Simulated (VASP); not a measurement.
Input of a VASP 6.6.1 run:

File INCAR:

```
  PREC = Accurate
  ENCUT = 520
  EDIFF = 1E-7
  ISMEAR = 0
  SIGMA = 0.02
  LREAL = False
  LASPH = True
  NELM = 100
  ALGO = Normal
  ISIF = 2
  LWAVE = False
  LCHARG = False
  GGA = PE
  NBANDS = 24
```

File KPOINTS:

```
regular mesh
0
Gamma
  6 6 6
```

POSCAR

```
P
1.0
    4.7124811599     -0.0044991026     -0.0021537899
    0.2757087542      5.4345135989     -0.0202476284
    2.0111320750      1.9600873556      5.8104348668
P
6
Direct
    0.8330172110      0.2811264485      0.6324098777
    0.8082802471      0.3374148432      0.1055729152
    0.4823383403      0.2831919028      0.9450924930
    0.5157783075      0.3345743507      0.4392078779
    0.1962705801      0.6333868543      0.8575585844
    0.1643153142      0.6303056005      0.5201582518
```

Potentials or basis: VASP PAW PBE potentials, release 64 (P).

Run with:

```sh
$ cat potpaw_PBE.64/P/POTCAR > POTCAR
$ mpirun -np 1 vasp_std > vasp.out
```

(1) Estimate the pressure.

(2) What does it give for the band gap on the k mesh?

(3) Predict the largest force.

Answers

(1) -0.2 GPa.

(2) 0.70 eV (least direct gap 1.19 eV).

(3) 0.052 eV/Å.

Time and hardware: the PBE single point behind this (6 atoms in its input) took 9.1 min on one MPI rank of Intel Xeon 8259CL. The host was shared with other jobs, which can slow a run.
